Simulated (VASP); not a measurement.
# MoCl6 (P-31m) in VASP: single point with LDA

Aim: the single point of MoCl6 with LDA.

Everything below comes from runs of VASP 6.6.1. Logs are shortened: lines on timing, memory, paths and dates and some standing lists are left out, and cuts for length are marked.

## (1) The cell of the first run

The structure is trigonal, space group P-31m (No. 162). The conventional cell has a = 6.173 Å, b = 6.173 Å, c = 5.666 Å, α = 90.00°, β = 90.00°, γ = 120.00°. Within 3.0 Å of Mo (site symmetry -3m) lie 6 Cl at 2.29 Å. Cl (site symmetry m) has 1 Mo at 2.29 Å within 3.0 Å.

## (2) Single point, LDA

The input, INCAR:

```
PREC = Accurate
ENCUT = 500
EDIFF = 1E-6
ISMEAR = 0
SIGMA = 0.01
LREAL = F
LASPH = T
NELM = 120
ALGO = Normal
ISIF = 2
LWAVE = F
LCHARG = F
NBANDS = 37
GGA_COMPAT = F
```

The input, KPOINTS:

```
regular mesh
0
Gamma
  4 4 4
```

The input, POSCAR:

```
MoCl6
1.0
    6.1734800000      0.0000000000      0.0000000000
   -3.0867400000      5.3463900000      0.0000000000
    0.0000000000      0.0000000000      5.6659200000
Mo Cl
1 6
Direct
    0.0000000000      0.0000000000      0.5000000000
    0.3036100000      0.3036100000      0.2662900000
    0.0000000000      0.6963900000      0.2662900000
    0.6963900000      0.0000000000      0.2662900000
    0.0000000000      0.3036100000      0.7337100000
    0.3036100000      0.0000000000      0.7337100000
    0.6963900000      0.6963900000      0.7337100000
```

Potentials or basis: VASP PAW LDA potentials, release 64 (Mo_sv, Cl).

Command:

```
cat potpaw_LDA.64/Mo_sv/POTCAR potpaw_LDA.64/Cl/POTCAR > POTCAR
mpirun -np 1 vasp_std > vasp.out
```

OUTCAR:

```text
PREC = Accurate
   ENCUT = 500
   EDIFF = 1E-6
   ISMEAR = 0
   LREAL = F
   LASPH = T
   NELM = 120
   ISIF = 2

 ion  position               nearest neighbor table
   1  0.000  0.000  0.500-   2 2.29   3 2.29   5 2.29   7 2.29   6 2.29   4 2.29
   2  0.304  0.304  0.266-   1 2.29
   3  0.000  0.696  0.266-   1 2.29
   4  0.696  0.000  0.266-   1 2.29
   5  0.000  0.304  0.734-   1 2.29
   6  0.304  0.000  0.734-   1 2.29
   7  0.696  0.696  0.734-   1 2.29

  LATTYP: Found a hexagonal cell.
 ALAT       =     6.1734800000
 C/A-ratio  =     0.9177838108

  Lattice vectors:

 A1 = (   6.1734800000,   0.0000000000,   0.0000000000)
 A2 = (  -3.0867400000,   5.3463900000,   0.0000000000)
 A3 = (   0.0000000000,   0.0000000000,   5.6659200000)

Analysis of symmetry for initial positions (statically):
=====================================================================
 Subroutine PRICEL returns:
 Original cell was already a primitive cell.

 Routine SETGRP: Setting up the symmetry group for a
 hexagonal supercell.

 Subroutine GETGRP returns: Found 12 space group operations
 (whereof 12 operations were pure point group operations)
 out of a pool of 24 trial point group operations.

The static configuration has the point symmetry D_3d.

Analysis of symmetry for dynamics (positions and initial velocities):
=====================================================================
 Subroutine PRICEL returns:
 Original cell was already a primitive cell.

 Routine SETGRP: Setting up the symmetry group for a
 hexagonal supercell.

 Subroutine GETGRP returns: Found 12 space group operations
 (whereof 12 operations were pure point group operations)
 out of a pool of 24 trial point group operations.

The dynamic configuration has the point symmetry D_3d.

 Subroutine INISYM returns: Found 12 space group operations
 (whereof 12 operations are pure point group operations),
 and found     1 'primitive' translations

----------------------------------------------------------------------------------------

                                     Primitive cell

  volume of cell :     187.0084

  direct lattice vectors                    reciprocal lattice vectors
     6.173480000  0.000000000  0.000000000     0.161983193  0.093521049  0.000000000
    -3.086740000  5.346390000  0.000000000     0.000000000  0.187042098  0.000000000
     0.000000000  0.000000000  5.665920000     0.000000000  0.000000000  0.176493844

  length of vectors
     6.173480000  6.173479559  5.665920000     0.187042084  0.187042098  0.176493844

  position of ions in fractional coordinates (direct lattice)
     0.000000000  0.000000000  0.500000000
     0.303610000  0.303610000  0.266290000
     1.000000000  0.696390000  0.266290000
     0.696390000  0.000000000  0.266290000
     1.000000000  0.303610000  0.733710000
     0.303610000  0.000000000  0.733710000
     0.696390000  0.696390000  0.733710000

  ion indices of the primitive-cell ions
   primitive index   ion index
                 1           1
                 2           2
                 3           3
                 4           4
                 5           5
                 6           6
                 7           7

----------------------------------------------------------------------------------------

 KPOINTS: regular mesh

Automatic generation of k-mesh.
 Grid dimensions read from file:
 generate k-points for:    4    4    4

 Generating k-lattice:

  Cartesian coordinates                     Fractional coordinates (reciprocal lattice)
     0.040495798  0.023380262  0.000000000     0.250000000 -0.000000000  0.000000000
     0.000000000  0.046760524  0.000000000     0.000000000  0.250000000  0.000000000
     0.000000000  0.000000000  0.044123461     0.000000000  0.000000000  0.250000000

  Length of vectors
     0.046760521  0.046760524  0.044123461

  Shift w.r.t. Gamma in fractional coordinates (k-lattice)
     0.000000000  0.000000000  0.000000000

 Subroutine IBZKPT returns following result:
 ===========================================

 Found     13 irreducible k-points:

 Following reciprocal coordinates:
            Coordinates               Weight
  0.000000  0.000000  0.000000      1.000000
  0.250000 -0.000000  0.000000      6.000000
  0.500000 -0.000000  0.000000      3.000000
  0.250000  0.250000  0.000000      6.000000
  0.000000  0.000000  0.250000      2.000000
  0.250000 -0.000000  0.250000     12.000000
  0.500000 -0.000000  0.250000      6.000000
  0.250000  0.250000  0.250000      6.000000
 -0.250000  0.500000  0.250000      6.000000
  0.000000  0.000000  0.500000      1.000000
  0.250000 -0.000000  0.500000      6.000000
  0.500000 -0.000000  0.500000      3.000000
  0.250000  0.250000  0.500000      6.000000
   k-points           NKPTS =     13   k-points in BZ     NKDIM =     13   number of bands    NBANDS=     37
   number of dos      NEDOS =    301   number of ions     NIONS =      7
   total plane-waves  NPLWV =  96768
   dimension x,y,z NGX =    48 NGY =   48 NGZ =   42
   dimension x,y,z NGXF=    96 NGYF=   96 NGZF=   84
   ions per type =               1   6
   NGX,Y,Z   is equivalent  to a cutoff of  12.93, 12.93, 12.32 a.u.
   NGXF,Y,Z  is equivalent  to a cutoff of  25.85, 25.85, 24.65 a.u.
 SYSTEM =  unknown system
   PREC   = accura    normal or accurate (medium, high low for compatibility)
   ISTART =      0    job   : 0-new  1-cont  2-samecut
   ICHARG =      2    charge: 1-file 2-atom 10-const
   ISPIN  =      1    spin polarized calculation?
   LNONCOLLINEAR =      F non collinear calculations
   LSORBIT =      F    spin-orbit coupling
   LASPH  =      T    aspherical Exc in radial PAW
   ENCUT  =  500.0 eV  36.75 Ry    6.06 a.u.  11.26 11.26 10.33*2*pi/ulx,y,z
   NELM   =    120;   NELMIN=  2; NELMDL= -5     # of ELM steps
   EDIFF  = 0.1E-05   stopping-criterion for ELM
   LREAL  =      F    real-space projection
   EDIFFG = 0.1E-04   stopping-criterion for IOM
   NSW    =      0    number of steps for IOM
   IBRION =     -1    ionic relax: 0-MD 1-quasi-New 2-CG
   NFREE  =      0    steps in history (QN), initial steepest desc. (CG)
   ISIF   =      2    stress and relaxation
   ISYM   =      2    0-nonsym 1-usesym 2-fastsym
   POTIM  = 0.5000    time-step for ionic-motion
   TEBEG  =    0.0;   TEEND  =   0.0 temperature during run
   PSTRESS=    0.0 pullay stress
   NELECT =      56.0000    total number of electrons
   NUPDOWN=      -1.0000    fix difference up-down
   EMIN   =  10.00;   EMAX   =-10.00  energy-range for DOS
   EFERMI =   0.00;   METHOD = LEGACY
   ISMEAR =     0;   SIGMA  =   0.01  broadening in eV -4-tet -1-fermi 0-gaus
   EFERMI_NEDOS =   21; number of points for ismear=-14 and -15
   IALGO  =     38    algorithm
   IMIX   =      4    mixing-type and parameters
     AMIX     =   0.40;   BMIX     =  1.00
     AMIX_MAG =   1.60;   BMIX_MAG =  1.00
  volume/ion in A,a.u.               =      26.72       180.28
  Fermi-wavevector in a.u.,A,eV,Ry     =   1.095260  2.069741 16.321467  1.199594
  Thomas-Fermi vector in A             =   2.231580
   LORBIT       =      0    0 simple, 1 ext, 2 COOP (PROOUT), +10 PAW based schemes
   GGA     = CA    functional components
   LHFCALC =     F    Hartree Fock is set to
   AEXX    =    0.0000 exact exchange contribution
   IVDW    =     0    specifies the selected vdW correction
   LEPSILON=     F    determine dielectric tensor
   LRPA    =     F    only Hartree local field effects (RPA)
 non-spin polarized calculation
 Gauss-broadening in eV      SIGMA  =   0.01
  energy-cutoff  :      500.00
  volume of cell :      187.01
 maximum number of plane-waves:      4796
 NGX is ok and might be reduce to    48

 number of electron      56.0000013 magnetization

 Free energy of the ion-electron system (eV)
  ---------------------------------------------------
  ext. energy  EPLUGINS =         0.00000000
  ---------------------------------------------------
  free energy    TOTEN  =       -30.80473623 eV

  energy without entropy =      -30.80473623  energy(sigma->0) =      -30.80473623

 E-fermi :  -0.0312     XC(G=0):  -8.8112

 val. band max:       -0.0788576827   @ k =   0.2500   0.2500   0.0000
 cond. band min:       0.9287960051   @ k =   0.0000   0.0000   0.0000
 fundamental gap:      1.0076536878
 Fermi energy:        -0.0312376389

 k-point     1 :       0.0000    0.0000    0.0000
  band No.  band energies     occupation
      1     -61.6317      2.00000
      2     -35.8483      2.00000
      3     -35.8475      2.00000
      4     -35.8475      2.00000
      5     -14.2626      2.00000
      6     -13.3789      2.00000
[... 29 lines left out ...]
     36       8.7005      0.00000
     37       9.4012      0.00000

 k-point     2 :       0.2500   -0.0000    0.0000
  band No.  band energies     occupation
      1     -61.6317      2.00000
      2     -35.8483      2.00000
      3     -35.8475      2.00000
      4     -35.8475      2.00000
      5     -14.1746      2.00000
      6     -13.3948      2.00000
[... 29 lines left out ...]
     36       9.1209      0.00000
     37       9.6842      0.00000

 k-point     3 :       0.5000   -0.0000    0.0000
  band No.  band energies     occupation
      1     -61.6317      2.00000
      2     -35.8483      2.00000
      3     -35.8475      2.00000
      4     -35.8475      2.00000
      5     -14.0587      2.00000
      6     -13.4388      2.00000
[... 29 lines left out ...]
     36       9.2496      0.00000
     37       9.5659      0.00000
[... 321 lines left out ...]
 k-point    12 :       0.5000   -0.0000    0.5000
  band No.  band energies     occupation
      1     -61.6317      2.00000
      2     -35.8484      2.00000
      3     -35.8475      2.00000
      4     -35.8475      2.00000
      5     -13.8917      2.00000
      6     -13.5013      2.00000
[... 29 lines left out ...]
     36       9.0030      0.00000
     37       9.7343      0.00000

 k-point    13 :       0.2500    0.2500    0.5000
  band No.  band energies     occupation
      1     -61.6317      2.00000
      2     -35.8484      2.00000
      3     -35.8475      2.00000
      4     -35.8475      2.00000
      5     -13.8925      2.00000
      6     -13.4945      2.00000
[... 29 lines left out ...]
     36       8.9966      0.00000
     37       9.1699      0.00000

------------------------ aborting loop because EDIFF is reached ----------------------------------------

  FORCE on cell =-STRESS in cart. coord.  units (eV):
  Direction    XX          YY          ZZ          XY          YZ          ZX
  --------------------------------------------------------------------------------------
  -------------------------------------------------------------------------------------
  Total       -2.9669151     -2.9669145     -3.1715465      0.0000000      0.0000000     -0.0000000
  in kB      -25.4187727    -25.4187678    -27.1719336      0.0000000      0.0000000     -0.0000000
  external PRESSURE =     -26.0031580 kB  Pullay stress =       0.0000000 kB

 VOLUME and BASIS-vectors are now :
 -----------------------------------------------------------------------------
  energy-cutoff  :      500.00
  volume of cell :      187.01
      direct lattice vectors                 reciprocal lattice vectors
     6.173480000  0.000000000  0.000000000     0.161983193  0.093521049  0.000000000
    -3.086740000  5.346390000  0.000000000     0.000000000  0.187042098  0.000000000
     0.000000000  0.000000000  5.665920000     0.000000000  0.000000000  0.176493844

 POSITION                                       TOTAL-FORCE (eV/Angst)
 -----------------------------------------------------------------------------------
      0.00000      0.00000      2.83296        -0.000000      0.000000     -0.000000
      0.93717      1.62322      1.50878        -0.101483     -0.175774      0.107423
     -2.14957      3.72317      1.50878        -0.101483      0.175774      0.107423
      4.29915      0.00000      1.50878         0.202967      0.000000      0.107423
     -0.93717      1.62322      4.15714         0.101483     -0.175774     -0.107423
      1.87433      0.00000      4.15714        -0.202967      0.000000     -0.107423
      2.14957      3.72317      4.15714         0.101483      0.175774     -0.107423
 -----------------------------------------------------------------------------------
    total drift:                                0.000000     -0.000000     -0.000000

  FREE ENERGIE OF THE ION-ELECTRON SYSTEM (eV)
  ---------------------------------------------------
  free  energy   TOTEN  =       -30.8047362309 eV

  energy  without entropy=      -30.8047362309  energy(sigma->0) =      -30.80473623
```

It took 97 s on 1 thread of Intel Xeon 8481C, shared host; peak memory 0.27 GiB.

Results:

```
Free energy            : -30.8047 eV
Pressure               : -2.6 GPa
Largest force          : 0.230 eV/Å
Band gap on the k mesh : 1.01 eV (least direct gap 1.08 eV)
```

Forces in eV/Å, atoms in the order of the input:
```
Mo   0.000  0.000  0.000
Cl  -0.101 -0.176  0.107
Cl  -0.101  0.176  0.107
Cl   0.203  0.000  0.107
Cl   0.101 -0.176 -0.107
Cl  -0.203  0.000 -0.107
Cl   0.101  0.176 -0.107
```

A k mesh can miss the band edges.
